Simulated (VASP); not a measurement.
K3Ba, 4 atoms in the cell. The typed cell holds 4 atoms: a = 6.594 Å, b = 6.556 Å, c = 6.683 Å, α = 87.33°, β = 87.80°, γ = 91.03°. 

```yaml
Program: VASP 6.6.1
Task: single point
Functional: r2SCAN
Potentials_or_basis: VASP PAW PBE potentials, release 64 (K_sv, Ba_sv)
Cutoff: 520 eV
k_mesh: 3 × 3 × 3
Occupations: methfessel-paxton, width 0.15 eV
Spin: no spin polarisation
Dipole_correction: no
Further_INCAR_settings: ALGO = Normal; EDIFF = 1e-07; NBANDS = 26
```

Potentials or basis: VASP PAW PBE potentials, release 64 (K_sv, Ba_sv).

Launch:

```console
$ cat potpaw_PBE.64/K_sv/POTCAR potpaw_PBE.64/Ba_sv/POTCAR > POTCAR
$ cp INCAR.step1 INCAR
$ mpirun -np 1 vasp_std > vasp.out
$ cp INCAR.step2 INCAR
$ mpirun -np 1 vasp_std > vasp.out
```

Hardware: 1 thread of AMD EPYC 9R45 96-Core Processor (Zen 5), with other jobs on the host.

Q: How long does it take, and how much memory?

A: It took 4.7 min on 1 thread of AMD EPYC 9R45 96-Core Processor (Zen 5) (shared host), peak memory 0.4 GiB. Counts: k points 14.
